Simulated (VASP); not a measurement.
A run of VASP 6.6.1 is set up as follows.

INCAR

```
SYSTEM = LaAl3N2
ALGO = Normal ; EDIFF = 1E-6
ENCUT = 600 ; GGA = PE
GGA_COMPAT = .False. ; ISIF = 2
ISMEAR = 0 ; LASPH = .True.
LCHARG = .False. ; LMAXMIX = 6
LREAL = .False. ; LWAVE = .False.
NBANDS = 24 ; NELM = 200
PREC = Accurate ; SIGMA = 0.2
```

Contents of KPOINTS:

```
k-points
0
Gamma
  3 3 5
  0 0 0
```

Contents of POSCAR:

```
LaAl3N2
1.0
    2.6850465684     -4.6489147737      0.0200369533
    2.6850465684      4.6489147737      0.0200369533
   -0.0415058313      0.0000000000      3.3700288793
La Al N
1 3 2
Direct
    0.0000000000      0.0000000000      0.0000000000
    0.0000000000      0.5000000000      0.5000000000
    0.5000000000      0.0000000000      0.5000000000
    0.5000000000      0.5000000000      0.5000000000
    0.6669988139      0.3330011861      0.0000000000
    0.3330011861      0.6669988139      0.0000000000
```

Potentials or basis: VASP PAW PBE potentials, release 64 (La, Al, N).

Command:

```bash
$ cat potpaw_PBE.64/La/POTCAR potpaw_PBE.64/Al/POTCAR potpaw_PBE.64/N/POTCAR > POTCAR
$ mpirun -np 1 vasp_std > vasp.out
```

Problem. What does it give for the band gap on the k mesh?

Solution. Zero (bands 15 and 16 overlap by 1.84 eV).

Problem. Predict the pressure.

Solution. -0.3 GPa.

Problem. What does it give for the largest force?

Solution. 0.006 eV/Å.

Forces on the atoms (eV/Å):
```
La   0.000  0.000  0.000
Al   0.000  0.000  0.000
Al   0.000  0.000  0.000
Al   0.000  0.000  0.000
N    0.000  0.006  0.000
N    0.000 -0.006  0.000
```

Caveat: the k points lie up to 0.45 Å⁻¹ apart, too coarse for converged energies and pressures of a metal; spin-orbit coupling is left out, which moves the levels of the heavy elements.

The PBE single point behind this (6 atoms in its input) took 48 s on one MPI rank of Intel Xeon 8481C. The host was shared with other jobs, which can slow a run.
